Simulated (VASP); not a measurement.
Set up this calculation in VASP 6.6.1, as the native input.

```
Task                   : single point
Functional             : PBEsol
Potentials or basis    : VASP PAW PBE potentials, release 64 (Pa, I)
Cutoff                 : 520 eV
k mesh                 : 4 × 4 × 4
Occupations            : gaussian, width 0.05 eV
Spin                   : collinear spin
Starting moments       : [2.0, 0.0, 0.0] μB
Dipole correction      : no
Further INCAR settings : ALGO = Normal; EDIFF = 1e-07; NBANDS = 24
```

The structure of PaI2 lies in POSCAR:

```
PaI2
1.0
    2.5673616452      1.4822669370      7.7621011818
   -2.5673616452      1.4822669370      7.7621011818
    0.0000000000     -2.9645338739      7.7621011818
Pa I
1 2
Direct
    0.0000000000      0.0000000000      0.0000000000
    0.2520000000      0.2520000000      0.2520000000
    0.7480000000      0.7480000000      0.7480000000
```

These files were run (other wordings do the same):

INCAR

```
SYSTEM = PaI2
ALGO = Normal ; EDIFF = 1E-7
ENCUT = 520 ; GGA = PS
ISIF = 2 ; ISMEAR = 0
ISPIN = 2 ; LASPH = .True.
LCHARG = .False. ; LMAXMIX = 6
LORBIT = 11 ; LREAL = .False.
LWAVE = .False. ; MAGMOM = 2 0 0
NBANDS = 24 ; NELM = 150
PREC = Accurate ; SIGMA = 0.05
```

KPOINTS

```
k-points
0
Gamma
  4 4 4
  0 0 0
```

Potentials or basis: VASP PAW PBE potentials, release 64 (Pa, I).

Run with:

```bash
$ cat potpaw_PBE.64/Pa/POTCAR potpaw_PBE.64/I/POTCAR > POTCAR
$ mpirun -np 1 vasp_std > vasp.out
```

It gave:

```json
{
 "Pressure": "-5.9 GPa",
 "Largest force": "1.091 eV/Å",
 "Band gap on the k mesh": "zero (filled and empty bands overlap)",
 "Net moment": "3.00 μB per cell",
 "Site moments": "Pa +2.24; I -0.04 μB",
 "Valence electrons inside the program's atomic spheres": "Pa 10.29; I 4.25"
}
```

Caveat: the cell stands under tension; the PAW data sets were made with another functional, which shifts forces and pressure a little; spin-orbit coupling is left out, which moves the levels of the heavy elements.

It took 5.2 min on 1 thread of Intel(R) Xeon(R) 6975P-C (Granite Rapids) (shared host), peak memory 0.79 GiB.
